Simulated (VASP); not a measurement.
Write the native input for VASP 6.6.1 that does the following.

```yaml
Task: single point
Functional: r2SCAN
Dispersion: rVV10
Potentials_or_basis: VASP PAW PBE potentials, release 64 (Se, W_sv)
Cutoff: 440 eV
k_mesh: 15 × 15 × 1
Occupations: gaussian, width 0.04 eV
Spin: no spin polarisation
Dipole_correction: yes
Further_INCAR_settings: ALGO = Normal; EDIFF = 1e-06; NBANDS = 20
```

WSe2, a slab with vacuum:

```
CELL_PARAMETERS angstrom
3.29859 0.00000 0.00000
-1.64929 2.85666 0.00000
0.00000 0.00000 30.59211
ATOMIC_POSITIONS crystal
Se 0.33333 0.66667 0.64631
Se 0.33333 0.66667 0.75595
W 0.66667 0.33333 0.70158
```

These files were run (other wordings do the same):

POSCAR

```
WSe2
1.0
    3.2985856476      0.0000000000      0.0000000000
   -1.6492928238      2.8566589673      0.0000000000
    0.0000000000      0.0000000000     30.5921072101
Se W
2 1
Direct
    0.3333333333      0.6666666667      0.6463131828
    0.3333333333      0.6666666667      0.7559487691
    0.6666666667      0.3333333333      0.7015813884
```

INCAR.step1

```
SYSTEM = WSe2
  PREC = Accurate
  ENCUT = 440
  ISMEAR = 0
  SIGMA = 0.04
  LREAL = .FALSE.
  LASPH = .TRUE.
  NELM = 120
  LDIPOL = .TRUE.
  IDIPOL = 3
  DIPOL = 0.5 0.5 0.701
  NBANDS = 20
  GGA = PE
  ALGO = Normal
  EDIFF = 1E-5
  LWAVE = .TRUE.
  LCHARG = .FALSE.
  GGA_COMPAT = .FALSE.
  NELMDL = -8
```

INCAR.step2

```
SYSTEM = WSe2
  PREC = Accurate
  ENCUT = 440
  EDIFF = 1E-6
  ISMEAR = 0
  SIGMA = 0.04
  LREAL = .FALSE.
  LASPH = .TRUE.
  NELM = 120
  ALGO = Normal
  ISIF = 2
  LWAVE = .FALSE.
  LCHARG = .FALSE.
  LDIPOL = .TRUE.
  IDIPOL = 3
  DIPOL = 0.5 0.5 0.701
  METAGGA = R2SCAN
  LMIXTAU = .TRUE.
  LUSE_VDW = .TRUE.
  IVDW_NL = 2
  BPARAM = 11.95
  CPARAM = 0.0093
  NBANDS = 20
  ISTART = 1
  GGA_COMPAT = .FALSE.
```

KPOINTS

```
Automatic mesh
0
G
  15 15 1
  0 0 0
```

Potentials or basis: VASP PAW PBE potentials, release 64 (Se, W_sv).

Command:

```sh
$ cat potpaw_PBE.64/Se/POTCAR potpaw_PBE.64/W_sv/POTCAR > POTCAR
$ cp INCAR.step1 INCAR
$ mpirun -np 1 vasp_std > vasp.out
$ cp INCAR.step2 INCAR
$ mpirun -np 1 vasp_std > vasp.out
```

Results of the run:

```
Largest force          : 0.406 eV/Å
Band gap on the k mesh : 1.73 eV
```

Caveat: the PAW data sets were made with another functional, which shifts forces and pressure a little; spin-orbit coupling is left out, which moves the levels of the heavy elements.

Run time: 14 min on 1 thread of Intel(R) Xeon(R) Processor (Emerald Rapids), with other jobs on the host, peak memory 0.88 GiB.
